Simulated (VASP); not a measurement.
The system is KBaLiZnF6.

```
K Ba Li Zn F
1.0
     0.00000    4.10609    4.10609
     4.10609    0.00000    4.10609
     4.10609    4.10609    0.00000
K Ba Li Zn F
1 1 1 1 6
Direct
  0.00000 0.00000 0.00000
  0.50000 0.50000 0.50000
  0.75000 0.75000 0.75000
  0.25000 0.25000 0.25000
  0.49972 0.00028 0.00028
  0.00028 0.49972 0.00028
  0.00028 0.00028 0.49972
  0.49972 0.00028 0.49972
  0.49972 0.49972 0.00028
  0.00028 0.49972 0.49972
```

```yaml
Program: VASP 6.6.1
Task: relaxation of cell and atoms
Functional: PBEsol
Potentials_or_basis: VASP PAW PBE potentials, release 64 (K_sv, Ba_sv, Li_sv, Zn, F)
Cutoff: 600 eV
k_mesh: 6 × 6 × 6
Occupations: gaussian, width 0.02 eV
Spin: no spin polarisation
```

At the start: pressure -3.9 GPa; volume 13.85 Å³/atom.

Q: Where does the relaxation end?

A: Over 5 steps the energy falls by 10.5 meV/atom and the volume is 13.00 Å³/atom (-6.1 %); space group F-43m (No. 216, to 0.1 Å) before and after.

The path:
```
step  energy change (eV)  largest force (eV/Å)  pressure (GPa)  volume (Å³)
   1              0.0000                0.1117           -3.90       138.46
   2             -0.0932                0.1896           -0.48       131.81
   3             -0.0937                0.2154           -0.17       131.31
   4             -0.1035                0.0875           -0.06       130.50
   5             -0.1053                0.0003            0.02       129.96
```

Final structure:
```cif
data_structure
_symmetry_space_group_name_H-M 'P 1'
_symmetry_Int_Tables_number 1
_cell_length_a 5.6856
_cell_length_b 5.6856
_cell_length_c 5.6856
_cell_angle_alpha 60.000
_cell_angle_beta 60.000
_cell_angle_gamma 60.000
_cell_volume 129.96
loop_
_atom_site_label
_atom_site_type_symbol
_atom_site_fract_x
_atom_site_fract_y
_atom_site_fract_z
_atom_site_occupancy
K1 K 0.00000 0.00000 0.00000 1
Ba1 Ba 0.50000 0.50000 0.50000 1
Li1 Li 0.75000 0.75000 0.75000 1
Zn1 Zn 0.25000 0.25000 0.25000 1
F1 F 0.50111 0.99889 0.99889 1
F2 F 0.99889 0.50111 0.99889 1
F3 F 0.99889 0.99889 0.50111 1
F4 F 0.50111 0.99889 0.50111 1
F5 F 0.50111 0.50111 0.99889 1
F6 F 0.99889 0.50111 0.50111 1
```

Caveat: the cutoff is under 1.25 times the usual one of these potentials, so pressure, stress and relaxed cells hold a basis-set (Pulay) error; the PAW data sets were made with another functional, which shifts forces and pressure a little.

Cost: the PBEsol cell relaxation behind this (10 atoms in its input) took 8.8 min of wall time on one MPI rank of Intel Xeon Platinum 8259CL (Skylake/Cascade Lake). The command was `mpirun -np 1 vasp_std > vasp.out`. The host was shared with other jobs, which can slow a run.
